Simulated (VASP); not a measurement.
Set up this calculation in VASP 6.6.1, as the native input.

```
Task                   : single point
Functional             : r2SCAN
Potentials or basis    : VASP PAW PBE potentials, release 64 (K_sv, Pt)
Cutoff                 : 520 eV
k mesh                 : 10 × 10 × 10
Occupations            : fermi-dirac, width 0.05 eV
Spin                   : non-collinear spin, zero start, spin-orbit coupling
Starting moments       : [[0.0, 0.0, 0.0], [0.0, 0.0, 0.0]] μB
Dipole correction      : no
Further INCAR settings : ALGO = Normal; EDIFF = 1e-06; NBANDS = 31
```

Crystal: KPt (CsCl type).

```
K Pt
1.0
     3.65377    0.00000    0.00000
     0.00000    3.65377    0.00000
     0.00000    0.00000    3.65377
K Pt
1 1
Direct
  0.00000 0.00000 0.00000
  0.50000 0.50000 0.50000
```

These files were run (other wordings do the same):

POSCAR

```
KPt
1.0
    3.6537715897      0.0000000000      0.0000000000
    0.0000000000      3.6537715897      0.0000000000
    0.0000000000      0.0000000000      3.6537715897
K Pt
1 1
Direct
    0.0000000000      0.0000000000      0.0000000000
    0.5000000000      0.5000000000      0.5000000000
```

INCAR.step1

```
SYSTEM = KPt
PREC = Accurate ; ENCUT = 520
ISMEAR = -1 ; SIGMA = 0.05
LREAL = .False. ; LASPH = .True.
NELM = 150 ; LNONCOLLINEAR = .True.
MAGMOM = 0 0 0 0 0 0 ; LSORBIT = .True.
GGA_COMPAT = .False. ; LMAXMIX = 4
NBANDS = 31 ; GGA = PE
ALGO = Normal ; EDIFF = 1E-4
LWAVE = .True. ; LCHARG = .False.
```

INCAR.step2

```
SYSTEM = KPt
PREC = Accurate ; ENCUT = 520
EDIFF = 1E-6 ; ISMEAR = -1
SIGMA = 0.05 ; LREAL = .False.
LASPH = .True. ; NELM = 150
ALGO = Normal ; ISIF = 2
LWAVE = .False. ; LCHARG = .False.
LNONCOLLINEAR = .True. ; MAGMOM = 0 0 0 0 0 0
LORBIT = 11 ; LSORBIT = .True.
GGA_COMPAT = .False. ; LORBMOM = .True.
LMAXMIX = 4 ; METAGGA = R2SCAN
LMIXTAU = .True. ; NBANDS = 31
ISTART = 1
```

KPOINTS

```
regular mesh
0
Gamma
  10 10 10
  0 0 0
```

Potentials or basis: VASP PAW PBE potentials, release 64 (K_sv, Pt).

Launch:

```console
$ cat potpaw_PBE.64/K_sv/POTCAR potpaw_PBE.64/Pt/POTCAR > POTCAR
$ cp INCAR.step1 INCAR
$ mpirun -np 1 vasp_ncl > vasp.out
$ cp INCAR.step2 INCAR
$ mpirun -np 1 vasp_ncl > vasp.out
```

It gave:

| Quantity | Value |
| --- | --- |
| Pressure | 0.6 GPa |
| Net moment | 0.00 μB per cell |
| Valence electrons inside the program's atomic spheres | K 7.72; Pt 8.99 |

Caveat: the PAW data sets were made with another functional, which shifts forces and pressure a little.

Run time: 10 min on 1 thread of Intel(R) Xeon(R) Platinum 8375C CPU @ 2.90GHz (Ice Lake) (shared host), peak memory 0.36 GiB.
